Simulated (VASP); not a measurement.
# BP in VASP: single point with PBE

Aim: the single point of BP with PBE.

All numbers are computed with VASP 6.6.1; they aren't measurements. Logs are shortened: lines on timing, memory, paths and dates and some standing lists are left out, and cuts for length are marked.

## Step 1: The cell of the first run

The cell holds a slab with vacuum, 2 atoms: a = 3.249 Å, b = 3.249 Å, c = 22.800 Å, α = 90.00°, β = 90.00°, γ = 120.00°.

## Step 2: Single point, PBE

Input file INCAR:

```
ALGO = Normal ; DIPOL = 0.5 0.5 0.330
EDIFF = 1E-6 ; ENCUT = 420
GGA = PE ; GGA_COMPAT = F
IDIPOL = 3 ; ISIF = 2
ISMEAR = 0 ; LASPH = T
LCHARG = F ; LDIPOL = T
LREAL = F ; LWAVE = F
NBANDS = 11 ; NELM = 120
NELMDL = -8 ; PREC = Accurate
SIGMA = 0.04
```

Input file KPOINTS:

```
k-points
0
Gamma
  12 12 1
```

Input file POSCAR:

```
BP
1.0
    3.2489531459      0.0000000000      0.0000000000
   -1.6244765729      2.8136759601      0.0000000000
    0.0000000000      0.0000000000     22.8000000000
B P
1 1
Direct
    0.3333333333      0.6666666667      0.3296844128
    0.6666666667      0.3333333333      0.3298519588
```

Potentials or basis: VASP PAW PBE potentials, release 64 (B, P).

Launch:

```sh
> cat potpaw_PBE.64/B/POTCAR potpaw_PBE.64/P/POTCAR > POTCAR
> mpirun -np 1 vasp_std > vasp.out
```

OUTCAR:

```text
EDIFF = 1E-6
   ENCUT = 420
   GGA = PE
   ISIF = 2
   ISMEAR = 0
   LASPH = T
   LREAL = F
   NELM = 120
   NELMDL = -8
   PREC = Accurate

 ion  position               nearest neighbor table
   1  0.333  0.667  0.330-   2 1.88   2 1.88   2 1.88
   2  0.667  0.333  0.330-   1 1.88   1 1.88   1 1.88

  LATTYP: Found a hexagonal cell.
 ALAT       =     3.2489531459
 C/A-ratio  =     7.0176450617

  Lattice vectors:

 A1 = (   3.2489531459,   0.0000000000,   0.0000000000)
 A2 = (  -1.6244765729,   2.8136759601,   0.0000000000)
 A3 = (   0.0000000000,   0.0000000000,  22.8000000000)

Analysis of symmetry for initial positions (statically):
=====================================================================
 Subroutine PRICEL returns:
 Original cell was already a primitive cell.

 Routine SETGRP: Setting up the symmetry group for a
 hexagonal supercell.

 Subroutine GETGRP returns: Found  6 space group operations
 (whereof  6 operations were pure point group operations)
 out of a pool of 24 trial point group operations.

The static configuration has the point symmetry C_3v.

Analysis of symmetry for dynamics (positions and initial velocities):
=====================================================================
 Subroutine PRICEL returns:
 Original cell was already a primitive cell.

 Routine SETGRP: Setting up the symmetry group for a
 hexagonal supercell.

 Subroutine GETGRP returns: Found  6 space group operations
 (whereof  6 operations were pure point group operations)
 out of a pool of 24 trial point group operations.

The dynamic configuration has the point symmetry C_3v.

 Subroutine INISYM returns: Found  6 space group operations
 (whereof  6 operations are pure point group operations),
 and found     1 'primitive' translations

----------------------------------------------------------------------------------------

                                     Primitive cell

  volume of cell :     208.4262

  direct lattice vectors                    reciprocal lattice vectors
     3.248953146  0.000000000  0.000000000     0.307791450  0.177703477  0.000000000
    -1.624476573  2.813675960  0.000000000     0.000000000  0.355406953  0.000000000
     0.000000000  0.000000000 22.800000000     0.000000000  0.000000000  0.043859649

  length of vectors
     3.248953146  3.248953146 22.800000000     0.355406953  0.355406953  0.043859649

  position of ions in fractional coordinates (direct lattice)
     0.333333333  0.666666667  0.329684413
     0.666666667  0.333333333  0.329851959

  ion indices of the primitive-cell ions
   primitive index   ion index
                 1           1
                 2           2

----------------------------------------------------------------------------------------

 KPOINTS: k-points

Automatic generation of k-mesh.
 Grid dimensions read from file:
 generate k-points for:   12   12    1

 Generating k-lattice:

  Cartesian coordinates                     Fractional coordinates (reciprocal lattice)
     0.025649288  0.014808623  0.000000000     0.083333333  0.000000000  0.000000000
     0.000000000  0.029617246  0.000000000     0.000000000  0.083333333  0.000000000
     0.000000000  0.000000000  0.043859649     0.000000000  0.000000000  1.000000000

  Length of vectors
     0.029617246  0.029617246  0.043859649

  Shift w.r.t. Gamma in fractional coordinates (k-lattice)
     0.000000000  0.000000000  0.000000000

 Subroutine IBZKPT returns following result:
 ===========================================

 Found     19 irreducible k-points:

 Following reciprocal coordinates:
            Coordinates               Weight
  0.000000  0.000000  0.000000      1.000000
  0.083333 -0.000000  0.000000      6.000000
  0.166667 -0.000000  0.000000      6.000000
  0.250000  0.000000  0.000000      6.000000
  0.333333  0.000000  0.000000      6.000000
  0.416667  0.000000  0.000000      6.000000
[... 11 lines left out ...]
  0.333333  0.250000  0.000000     12.000000
  0.333333  0.333333  0.000000      2.000000
   k-points           NKPTS =     19   k-points in BZ     NKDIM =     19   number of bands    NBANDS=     11
   number of dos      NEDOS =    301   number of ions     NIONS =      2
   total plane-waves  NPLWV =  92160
   dimension x,y,z NGX =    24 NGY =   24 NGZ =  160
   dimension x,y,z NGXF=    48 NGYF=   48 NGZF=  320
   ions per type =               1   1
   NGX,Y,Z   is equivalent  to a cutoff of  12.28, 12.28, 11.67 a.u.
   NGXF,Y,Z  is equivalent  to a cutoff of  24.56, 24.56, 23.33 a.u.
 SYSTEM =  unknown system
   PREC   = accura    normal or accurate (medium, high low for compatibility)
   ISTART =      0    job   : 0-new  1-cont  2-samecut
   ICHARG =      2    charge: 1-file 2-atom 10-const
   ISPIN  =      1    spin polarized calculation?
   LNONCOLLINEAR =      F non collinear calculations
   LSORBIT =      F    spin-orbit coupling
   LASPH  =      T    aspherical Exc in radial PAW
   ENCUT  =  420.0 eV  30.87 Ry    5.56 a.u.   5.43  5.43 38.10*2*pi/ulx,y,z
   NELM   =    120;   NELMIN=  2; NELMDL= -8     # of ELM steps
   EDIFF  = 0.1E-05   stopping-criterion for ELM
   LREAL  =      F    real-space projection
   EDIFFG = 0.1E-04   stopping-criterion for IOM
   NSW    =      0    number of steps for IOM
   IBRION =     -1    ionic relax: 0-MD 1-quasi-New 2-CG
   NFREE  =      0    steps in history (QN), initial steepest desc. (CG)
   ISIF   =      2    stress and relaxation
   ISYM   =      2    0-nonsym 1-usesym 2-fastsym
   POTIM  = 0.5000    time-step for ionic-motion
   TEBEG  =    0.0;   TEEND  =   0.0 temperature during run
   PSTRESS=    0.0 pullay stress
   NELECT =       8.0000    total number of electrons
   NUPDOWN=      -1.0000    fix difference up-down
   EMIN   =  10.00;   EMAX   =-10.00  energy-range for DOS
   EFERMI =   0.00;   METHOD = LEGACY
   ISMEAR =     0;   SIGMA  =   0.04  broadening in eV -4-tet -1-fermi 0-gaus
   EFERMI_NEDOS =   21; number of points for ismear=-14 and -15
   IALGO  =     38    algorithm
   IMIX   =      4    mixing-type and parameters
     AMIX     =   0.40;   BMIX     =  1.00
     AMIX_MAG =   1.60;   BMIX_MAG =  1.00
  volume/ion in A,a.u.               =     104.21       703.26
  Fermi-wavevector in a.u.,A,eV,Ry     =   0.552231  1.043565  4.149219  0.304959
  Thomas-Fermi vector in A             =   1.584580
   LORBIT       =      0    0 simple, 1 ext, 2 COOP (PROOUT), +10 PAW based schemes
   GGA     = PE    functional components
   LHFCALC =     F    Hartree Fock is set to
   AEXX    =    0.0000 exact exchange contribution
   IVDW    =     0    specifies the selected vdW correction
   LEPSILON=     F    determine dielectric tensor
   LRPA    =     F    only Hartree local field effects (RPA)
 non-spin polarized calculation
 Gauss-broadening in eV      SIGMA  =   0.04
  energy-cutoff  :      420.00
  volume of cell :      208.43
 maximum number of plane-waves:      4169
 NGX is ok and might be reduce to    24
   NGX = 11   NGY = 11   NGZ = 77

 dipolmoment           0.000000      0.000000      0.000017 electrons x Angstroem

 number of electron       8.0000000 magnetization

 dipolmoment           0.000000      0.000000     -0.000056 electrons x Angstroem

 Free energy of the ion-electron system (eV)
  ---------------------------------------------------
  ext. energy  EPLUGINS =         0.00000000
  ---------------------------------------------------
  free energy    TOTEN  =       -12.15844355 eV

  energy without entropy =      -12.15844355  energy(sigma->0) =      -12.15844355

 E-fermi :  -3.5909     XC(G=0):  -1.8746

 val. band max:       -3.7943260646   @ k =   0.3333   0.3333   0.0000
 cond. band min:      -2.8542851153   @ k =   0.3333   0.3333   0.0000
 fundamental gap:      0.9400409493
 Fermi energy:        -3.5909338931

 k-point     1 :       0.0000    0.0000    0.0000
  band No.  band energies     occupation
      1     -17.2855      2.00000
      2      -7.7828      2.00000
      3      -5.4480      2.00000
      4      -5.4480      2.00000
      5       0.0426      0.00000
      6       0.7881      0.00000
      7       0.7881      0.00000
      8       1.1611      0.00000
      9       1.3807      0.00000
     10       1.5265      0.00000
     11       2.1682      0.00000

 k-point     2 :       0.0833   -0.0000    0.0000
  band No.  band energies     occupation
      1     -17.1827      2.00000
      2      -7.6715      2.00000
      3      -5.9841      2.00000
      4      -5.6453      2.00000
      5       0.1518      0.00000
      6       0.5883      0.00000
      7       1.2061      0.00000
      8       1.2901      0.00000
      9       1.5912      0.00000
     10       1.9967      0.00000
     11       2.2980      0.00000

 k-point     3 :       0.1667   -0.0000    0.0000
  band No.  band energies     occupation
      1     -16.8774      2.00000
      2      -7.3403      2.00000
      3      -7.2341      2.00000
      4      -6.1022      2.00000
      5       0.0829      0.00000
      6       0.6143      0.00000
      7       1.6742      0.00000
      8       1.9926      0.00000
      9       2.3199      0.00000
     10       2.6661      0.00000
     11       2.8238      0.00000
[... 197 lines left out ...]
 k-point    18 :       0.3333    0.2500    0.0000
  band No.  band energies     occupation
      1     -14.2233      2.00000
      2     -11.5332      2.00000
      3      -9.4878      2.00000
      4      -4.2552      2.00000
      5      -2.4258      0.00000
      6       2.5313      0.00000
      7       2.9774      0.00000
      8       4.1790      0.00000
      9       5.1588      0.00000
     10       6.0890      0.00000
     11       6.3223      0.00000

 k-point    19 :       0.3333    0.3333    0.0000
  band No.  band energies     occupation
      1     -13.9832      2.00000
      2     -11.6110      2.00000
      3      -9.8884      2.00000
      4      -3.7943      2.00000
      5      -2.8543      0.00000
      6       2.6371      0.00000
      7       3.3691      0.00000
      8       4.6144      0.00000
      9       5.5546      0.00000
     10       6.6788      0.00000
     11       6.7445      0.00000

------------------------ aborting loop because EDIFF is reached ----------------------------------------

 vacuum level on the upper side and lower side of the slab       (xc-potential included)        -0.009        -0.007

  FORCE on cell =-STRESS in cart. coord.  units (eV):
  Direction    XX          YY          ZZ          XY          YZ          ZX
  --------------------------------------------------------------------------------------
  -------------------------------------------------------------------------------------
  Total       -1.1269887     -1.1269887     -0.0039505     -0.0000000      0.0000000      0.0000000
  in kB       -8.6631883     -8.6631883     -0.0303674     -0.0000000      0.0000000      0.0000000
  external PRESSURE =      -5.7855813 kB  Pullay stress =       0.0000000 kB

 VOLUME and BASIS-vectors are now :
 -----------------------------------------------------------------------------
  energy-cutoff  :      420.00
  volume of cell :      208.43
      direct lattice vectors                 reciprocal lattice vectors
     3.248953146  0.000000000  0.000000000     0.307791450  0.177703477  0.000000000
    -1.624476573  2.813675960  0.000000000     0.000000000  0.355406953  0.000000000
     0.000000000  0.000000000 22.800000000     0.000000000  0.000000000  0.043859649

 POSITION                                       TOTAL-FORCE (eV/Angst)
 -----------------------------------------------------------------------------------
     -0.00000      1.87578      7.51680         0.000000      0.000000      0.010682
      1.62448      0.93789      7.52062        -0.000000     -0.000000     -0.010682
 -----------------------------------------------------------------------------------
    total drift:                               -0.000000     -0.000000     -0.000059

  FREE ENERGIE OF THE ION-ELECTRON SYSTEM (eV)
  ---------------------------------------------------
  free  energy   TOTEN  =       -12.1584435476 eV

  energy  without entropy=      -12.1584435476  energy(sigma->0) =      -12.15844355

 vacuum level on the upper side and lower side of the slab         1.381         1.383
```

It took 99 s on 1 thread of Intel Xeon (Emerald Rapids), shared host; peak memory 0.28 GiB.

What came out:

```yaml
Free_energy: -12.1584 eV
Largest_force: 0.011 eV/Å
Band_gap_on_the_k_mesh: 0.94 eV
```

Forces on the atoms (eV/Å):
```
B    0.000  0.000  0.011
P    0.000  0.000 -0.011
```
